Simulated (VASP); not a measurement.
# HfRh3 in VASP: further runs

The runs below take HfRh3 through single point, relaxation of the atoms, with LDA.

All numbers are computed with VASP 6.6.1; they aren't measurements. Logs are shortened: lines on timing, memory, paths and dates and some standing lists are left out, and cuts for length are marked.

### Step 1. The cell of the first run

The typed cell holds 4 atoms: a = 3.911 Å, b = 3.911 Å, c = 3.911 Å, α = 90.00°, β = 90.00°, γ = 90.00°.

### Step 2. Single point, LDA

Input file INCAR:

```
ALGO = Normal
EDIFF = 1E-7
ENCUT = 520
ISIF = 2
ISMEAR = 1
LASPH = T
LCHARG = T
LELF = T
LREAL = F
LVHAR = T
LWAVE = F
NBANDS = 36
NELM = 80
PREC = Accurate
SIGMA = 0.1
```

Input file KPOINTS:

```
k-points
0
Gamma
  4 4 4
```

Input file POSCAR:

```
HfRh3
1.0
    3.9110000000      0.0000000000      0.0000000000
    0.0000000000      3.9110000000      0.0000000000
    0.0000000000      0.0000000000      3.9110000000
Hf Rh
1 3
Direct
   -0.0006675883      0.0007372509     -0.0007815400
   -0.0008961665      0.5019090064      0.4981258101
    0.5000000000      0.0000000000      0.5000000000
    0.5001725638      0.4998418762      0.0001422175
```

Potentials or basis: VASP PAW LDA potentials, release 64 (Hf_pv, Rh_pv).

Launch:

```bash
$ cat potpaw_LDA.64/Hf_pv/POTCAR potpaw_LDA.64/Rh_pv/POTCAR > POTCAR
$ mpirun -np 1 vasp_std > vasp.out
```

OUTCAR:

```text
EDIFF = 1E-7
   ENCUT = 520
   ISIF = 2
   ISMEAR = 1
   LASPH = T
   LREAL = F
   NELM = 80
   PREC = Accurate

 ion  position               nearest neighbor table
   1  0.999  0.001  0.999-   2 2.76   4 2.76   3 2.76   3 2.77   2 2.77   4 2.77   4 2.77   2 2.77
                             3 2.77   3 2.77   4 2.77   2 2.77
   2  0.999  0.502  0.498-   4 2.76   3 2.76   1 2.76   3 2.76   4 2.76   1 2.77   1 2.77   4 2.77
                             3 2.77   1 2.77   3 2.77   4 2.77
   3  0.500  0.000  0.500-   2 2.76   1 2.76   2 2.76   4 2.76   1 2.77   4 2.77   4 2.77   1 2.77
                             4 2.77   2 2.77   1 2.77   2 2.77
   4  0.500  0.500  0.000-   2 2.76   1 2.76   2 2.76   3 2.76   1 2.77   3 2.77   3 2.77   1 2.77
                             3 2.77   2 2.77   1 2.77   2 2.77

  LATTYP: Found a simple cubic cell.
 ALAT       =     3.9110000000

  Lattice vectors:

 A1 = (   3.9110000000,   0.0000000000,   0.0000000000)
 A2 = (   0.0000000000,   3.9110000000,   0.0000000000)
 A3 = (   0.0000000000,   0.0000000000,   3.9110000000)

Analysis of symmetry for initial positions (statically):
=====================================================================
 Subroutine PRICEL returns:
 Original cell was already a primitive cell.

 Routine SETGRP: Setting up the symmetry group for a
 simple cubic supercell.

 Subroutine GETGRP returns: Found  1 space group operations
 (whereof  1 operations were pure point group operations)
 out of a pool of 48 trial point group operations.

The static configuration has the point symmetry C_1 .

Analysis of symmetry for dynamics (positions and initial velocities):
=====================================================================
 Subroutine PRICEL returns:
 Original cell was already a primitive cell.

 Routine SETGRP: Setting up the symmetry group for a
 simple cubic supercell.

 Subroutine GETGRP returns: Found  1 space group operations
 (whereof  1 operations were pure point group operations)
 out of a pool of 48 trial point group operations.

The dynamic configuration has the point symmetry C_1 .

 Subroutine INISYM returns: Found  1 space group operations
 (whereof  1 operations are pure point group operations),
 and found     1 'primitive' translations

----------------------------------------------------------------------------------------

                                     Primitive cell

  volume of cell :      59.8223

  direct lattice vectors                    reciprocal lattice vectors
     3.911000000  0.000000000  0.000000000     0.255689082  0.000000000  0.000000000
     0.000000000  3.911000000  0.000000000     0.000000000  0.255689082  0.000000000
     0.000000000  0.000000000  3.911000000     0.000000000  0.000000000  0.255689082

  length of vectors
     3.911000000  3.911000000  3.911000000     0.255689082  0.255689082  0.255689082

  position of ions in fractional coordinates (direct lattice)
     0.999332412  0.000737251  0.999218460
     0.999103834  0.501909006  0.498125810
     0.500000000  0.000000000  0.500000000
     0.500172564  0.499841876  0.000142217

  ion indices of the primitive-cell ions
   primitive index   ion index
                 1           1
                 2           2
                 3           3
                 4           4

----------------------------------------------------------------------------------------

 KPOINTS: k-points

Automatic generation of k-mesh.
 Grid dimensions read from file:
 generate k-points for:    4    4    4

 Generating k-lattice:

  Cartesian coordinates                     Fractional coordinates (reciprocal lattice)
     0.063922271  0.000000000  0.000000000     0.250000000  0.000000000  0.000000000
     0.000000000  0.063922271  0.000000000     0.000000000  0.250000000  0.000000000
     0.000000000  0.000000000  0.063922271     0.000000000  0.000000000  0.250000000

  Length of vectors
     0.063922271  0.063922271  0.063922271

  Shift w.r.t. Gamma in fractional coordinates (k-lattice)
     0.000000000  0.000000000  0.000000000

 Subroutine IBZKPT returns following result:
 ===========================================

 Found     36 irreducible k-points:

 Following reciprocal coordinates:
            Coordinates               Weight
  0.000000  0.000000  0.000000      1.000000
  0.250000  0.000000  0.000000      2.000000
  0.000000  0.250000  0.000000      2.000000
  0.000000  0.000000  0.250000      2.000000
  0.500000  0.000000  0.000000      1.000000
  0.000000  0.500000  0.000000      1.000000
[... 16 lines left out ...]
  0.250000  0.250000  0.250000      2.000000
 -0.250000  0.250000  0.250000      2.000000
 [... further k-points ...]
   k-points           NKPTS =     36   k-points in BZ     NKDIM =     36   number of bands    NBANDS=     36
   number of dos      NEDOS =    301   number of ions     NIONS =      4
   total plane-waves  NPLWV =  27000
   dimension x,y,z NGX =    30 NGY =   30 NGZ =   30
   dimension x,y,z NGXF=    60 NGYF=   60 NGZF=   60
   ions per type =               1   3
   NGX,Y,Z   is equivalent  to a cutoff of  12.75, 12.75, 12.75 a.u.
   NGXF,Y,Z  is equivalent  to a cutoff of  25.50, 25.50, 25.50 a.u.
 SYSTEM =  unknown system
   PREC   = accura    normal or accurate (medium, high low for compatibility)
   ISTART =      0    job   : 0-new  1-cont  2-samecut
   ICHARG =      2    charge: 1-file 2-atom 10-const
   ISPIN  =      1    spin polarized calculation?
   LNONCOLLINEAR =      F non collinear calculations
   LSORBIT =      F    spin-orbit coupling
   LASPH  =      T    aspherical Exc in radial PAW
   ENCUT  =  520.0 eV  38.22 Ry    6.18 a.u.   7.27  7.27  7.27*2*pi/ulx,y,z
   NELM   =     80;   NELMIN=  2; NELMDL= -5     # of ELM steps
   EDIFF  = 0.1E-06   stopping-criterion for ELM
   LREAL  =      F    real-space projection
   EDIFFG = 0.1E-05   stopping-criterion for IOM
   NSW    =      0    number of steps for IOM
   IBRION =     -1    ionic relax: 0-MD 1-quasi-New 2-CG
   NFREE  =      0    steps in history (QN), initial steepest desc. (CG)
   ISIF   =      2    stress and relaxation
   ISYM   =      2    0-nonsym 1-usesym 2-fastsym
   POTIM  = 0.5000    time-step for ionic-motion
   TEBEG  =    0.0;   TEEND  =   0.0 temperature during run
   PSTRESS=    0.0 pullay stress
   NELECT =      55.0000    total number of electrons
   NUPDOWN=      -1.0000    fix difference up-down
   EMIN   =  10.00;   EMAX   =-10.00  energy-range for DOS
   EFERMI =   0.00;   METHOD = LEGACY
   ISMEAR =     1;   SIGMA  =   0.10  broadening in eV -4-tet -1-fermi 0-gaus
   EFERMI_NEDOS =   21; number of points for ismear=-14 and -15
   IALGO  =     38    algorithm
   IMIX   =      4    mixing-type and parameters
     AMIX     =   0.40;   BMIX     =  1.00
     AMIX_MAG =   1.60;   BMIX_MAG =  1.00
  volume/ion in A,a.u.               =      14.96       100.93
  Fermi-wavevector in a.u.,A,eV,Ry     =   1.591871  3.008200 34.477894  2.534054
  Thomas-Fermi vector in A             =   2.690344
   LORBIT       =      0    0 simple, 1 ext, 2 COOP (PROOUT), +10 PAW based schemes
   GGA     = CA    functional components
   LHFCALC =     F    Hartree Fock is set to
   AEXX    =    0.0000 exact exchange contribution
   IVDW    =     0    specifies the selected vdW correction
   LEPSILON=     F    determine dielectric tensor
   LRPA    =     F    only Hartree local field effects (RPA)
 non-spin polarized calculation
 Methfessel and Paxton  Order N= 1 SIGMA  =   0.10
  energy-cutoff  :      520.00
  volume of cell :       59.82
 maximum number of plane-waves:      1640
 NGX is ok and might be reduce to    30
   NGX = 15   NGY = 15   NGZ = 15

 number of electron      55.0000001 magnetization

 Free energy of the ion-electron system (eV)
  ---------------------------------------------------
  ext. energy  EPLUGINS =         0.00000000
  ---------------------------------------------------
  free energy    TOTEN  =       -39.79386069 eV

  energy without entropy =      -39.78802759  energy(sigma->0) =      -39.79191633

 E-fermi :   9.5333     XC(G=0): -13.7263

 val. band max:        9.5308419640   @ k =   0.2500  -0.2500   0.2500
 cond. band min:       9.5393221732   @ k =   0.0000   0.5000   0.0000
 fundamental gap:      0.0084802093
 Fermi energy:         9.5332984612

 k-point     1 :       0.0000    0.0000    0.0000
  band No.  band energies     occupation
      1     -36.5931      2.00000
      2     -36.5929      2.00000
      3     -36.5929      2.00000
      4     -36.3680      2.00000
      5     -36.3680      2.00000
      6     -36.3679      2.00000
[... 28 lines left out ...]
     35      15.5954      0.00000
     36      15.5955      0.00000

 k-point     2 :       0.2500    0.0000    0.0000
  band No.  band energies     occupation
      1     -36.5615      2.00000
      2     -36.5614      2.00000
      3     -36.5399      2.00000
      4     -36.3795      2.00000
      5     -36.3789      2.00000
      6     -36.3702      2.00000
[... 28 lines left out ...]
     35      17.1063      0.00000
     36      17.1063      0.00000

 k-point     3 :       0.0000    0.2500    0.0000
  band No.  band energies     occupation
      1     -36.5616      2.00000
      2     -36.5615      2.00000
      3     -36.5397      2.00000
      4     -36.3789      2.00000
      5     -36.3788      2.00000
      6     -36.3708      2.00000
[... 28 lines left out ...]
     35      17.1064      0.00000
     36      17.1065      0.00000
[... 742 lines left out ...]
 k-point    23 :       0.2500    0.2500    0.2500
  band No.  band energies     occupation
      1     -36.6096      2.00000
      2     -36.4995      2.00000
      3     -36.4990      2.00000
      4     -36.4194      2.00000
      5     -36.3793      2.00000
      6     -36.3742      2.00000
[... 28 lines left out ...]
     35      16.2303      0.00000
     36      16.5203      0.00000

 k-point    24 :      -0.2500    0.2500    0.2500
  band No.  band energies     occupation
      1     -36.6096      2.00000
      2     -36.4995      2.00000
      3     -36.4990      2.00000
      4     -36.4194      2.00000
      5     -36.3791      2.00000
      6     -36.3744      2.00000
[... 28 lines left out ...]
     35      16.2302      0.00000
     36      16.5203      0.00000

 [... further k-points ...]
[... 5 lines left out ...]
  --------------------------------------------------------------------------------------
  -------------------------------------------------------------------------------------
  Total       -3.3530952     -3.3523958     -3.3528357     -0.0016730     -0.0008016      0.0018823
  in kB      -89.8034482    -89.7847183    -89.7965002     -0.0448073     -0.0214699      0.0504111
  external PRESSURE =     -89.7948889 kB  Pullay stress =       0.0000000 kB

 VOLUME and BASIS-vectors are now :
 -----------------------------------------------------------------------------
  energy-cutoff  :      520.00
  volume of cell :       59.82
      direct lattice vectors                 reciprocal lattice vectors
     3.911000000  0.000000000  0.000000000     0.255689082  0.000000000  0.000000000
     0.000000000  3.911000000  0.000000000     0.000000000  0.255689082  0.000000000
     0.000000000  0.000000000  3.911000000     0.000000000  0.000000000  0.255689082

 POSITION                                       TOTAL-FORCE (eV/Angst)
 -----------------------------------------------------------------------------------
      3.90839      0.00288      3.90794         0.022488      0.003592     -0.003978
      3.90750      1.96297      1.94817         0.031332     -0.055898      0.055669
      1.95550      0.00000      1.95550        -0.023579      0.028318     -0.016780
      1.95617      1.95488      0.00056        -0.030241      0.023987     -0.034911
 -----------------------------------------------------------------------------------
    total drift:                               -0.000020      0.000054     -0.000049

  FREE ENERGIE OF THE ION-ELECTRON SYSTEM (eV)
  ---------------------------------------------------
  free  energy   TOTEN  =       -39.7938606939 eV

  energy  without entropy=      -39.7880275882  energy(sigma->0) =      -39.79191633
```

Wall time 59 s (1 thread of Intel Xeon Platinum 8259CL at 2.50GHz (Skylake/Cascade Lake), shared host); peak memory 0.19 GiB.

Results:

- Free energy: -39.7939 eV
- Pressure: -9.0 GPa
- Largest force: 0.085 eV/Å
- Band gap on the k mesh: zero (an odd number of electrons rules out a gap without spin polarisation)

Forces in eV/Å, atoms in the order of the input:
```
Hf   0.022  0.004 -0.004
Rh   0.031 -0.056  0.056
Rh  -0.024  0.028 -0.017
Rh  -0.030  0.024 -0.035
```

Caveat: the k points lie up to 0.40 Å⁻¹ apart, too coarse for converged energies and pressures of a metal; spin-orbit coupling is left out, which moves the levels of the heavy elements.

### Step 3. Relaxation of the atoms, LDA

Input file INCAR:

```
SYSTEM = HfRh3
PREC = Accurate
ENCUT = 520
EDIFF = 1E-6
ISMEAR = 1
SIGMA = 0.1
LREAL = .False.
LASPH = .True.
NELM = 80
ALGO = Normal
ISIF = 2
LWAVE = .False.
LCHARG = .False.
IBRION = 2
NSW = 80
EDIFFG = -0.1
```

Input file KPOINTS:

```
Automatic mesh
0
Gamma
  4 4 4
  0 0 0
```

Input file POSCAR:

```
HfRh3
1.0
    3.9110000000      0.0000000000      0.0000000000
    0.0000000000      3.9110000000      0.0000000000
    0.0000000000      0.0000000000      3.9110000000
Hf Rh
1 3
Selective dynamics
Direct
    0.0000000000      0.0000000000      0.0000000000  T T T
    0.0127840000      0.4872160000      0.5127840000  T T T
    0.5000000000      0.0000000000      0.5000000000  F F F
    0.5000000000      0.5000000000      0.0000000000  T T T
```

Potentials or basis: VASP PAW LDA potentials, release 64 (Hf_pv, Rh_pv).

Launch:

```bash
$ cat potpaw_LDA.64/Hf_pv/POTCAR potpaw_LDA.64/Rh_pv/POTCAR > POTCAR
$ mpirun -np 1 vasp_std > vasp.out
```

It took 2.9 min on 1 thread of Intel Xeon Platinum 8259CL at 2.50GHz (Skylake/Cascade Lake), shared host; peak memory 0.19 GiB.

The run converged. Its results:

```
Free energy               : -39.7927 eV
Energy gained by relaxing : 7.8 meV/atom
Ionic steps               : 4
Pressure after relaxing   : -9.0 GPa
Band gap on the k mesh    : zero (an odd number of electrons rules out a gap without spin polarisation)
```

Step by step:
| step | energy change (eV) | largest force on free atoms (eV/Å) | pressure (GPa) |
| --- | --- | --- | --- |
| 1 | 0.0000 | 0.7678 | -8.63 |
| 2 | -0.0252 | 0.3423 | -8.89 |
| 3 | -0.0298 | 0.1190 | -8.95 |
| 4 | -0.0312 | 0.0741 | -8.96 |

Final structure:
```yaml
crystal:
  lattice:
    - [3.91100, 0.00000, 0.00000]
    - [0.00000, 3.91100, 0.00000]
    - [0.00000, 0.00000, 3.91100]
  atoms:
    - { symbol: Hf, position: [0.00098, 0.99666, 0.00317] }
    - { symbol: Rh, position: [0.00299, 0.49762, 0.50328] }
    - { symbol: Rh, position: [0.50000, 0.00000, 0.50000] }
    - { symbol: Rh, position: [0.50327, 0.49842, 0.00331] }
```

Levels at points of the mesh, in eV from the Fermi level:
| k point | band 24 | band 25 | band 26 | band 27 | band 28 | band 29 | band 30 | band 31 | band 32 | band 33 |
| --- | --- | --- | --- | --- | --- | --- | --- | --- | --- | --- |
| (0.00, 0.00, 0.00) | -0.24 | 0.65 | 1.10 | 1.11 | 1.11 | 3.73 | 3.73 | 3.73 | 4.23 | 4.24 |
| (0.50, 0.00, 0.00) | -1.19 | -1.10 | -1.10 | -1.00 | 0.01 | 1.11 | 1.98 | 1.98 | 3.16 | 3.30 |
| (0.00, 0.50, 0.00) | -1.19 | -1.10 | -1.10 | -1.00 | 0.01 | 1.11 | 1.98 | 1.98 | 3.16 | 3.30 |
| (0.00, 0.00, 0.50) | -1.19 | -1.10 | -1.10 | -1.00 | 0.01 | 1.11 | 1.98 | 1.98 | 3.16 | 3.30 |
| (0.50, 0.50, 0.00) | -1.60 | -1.44 | -1.44 | -1.37 | -0.88 | -0.76 | 2.73 | 2.73 | 3.17 | 3.17 |
| (0.00, 0.50, 0.50) | -1.60 | -1.45 | -1.44 | -1.36 | -0.88 | -0.76 | 2.73 | 2.73 | 3.17 | 3.17 |
| (0.50, 0.00, 0.50) | -1.60 | -1.44 | -1.44 | -1.37 | -0.88 | -0.76 | 2.73 | 2.73 | 3.17 | 3.17 |
| (0.50, 0.50, 0.50) | -1.63 | 0.70 | 0.71 | 0.71 | 0.88 | 1.53 | 1.53 | 1.53 | 3.56 | 3.56 |

Caveat: the k points lie up to 0.40 Å⁻¹ apart, too coarse for converged energies and pressures of a metal; spin-orbit coupling is left out, which moves the levels of the heavy elements.
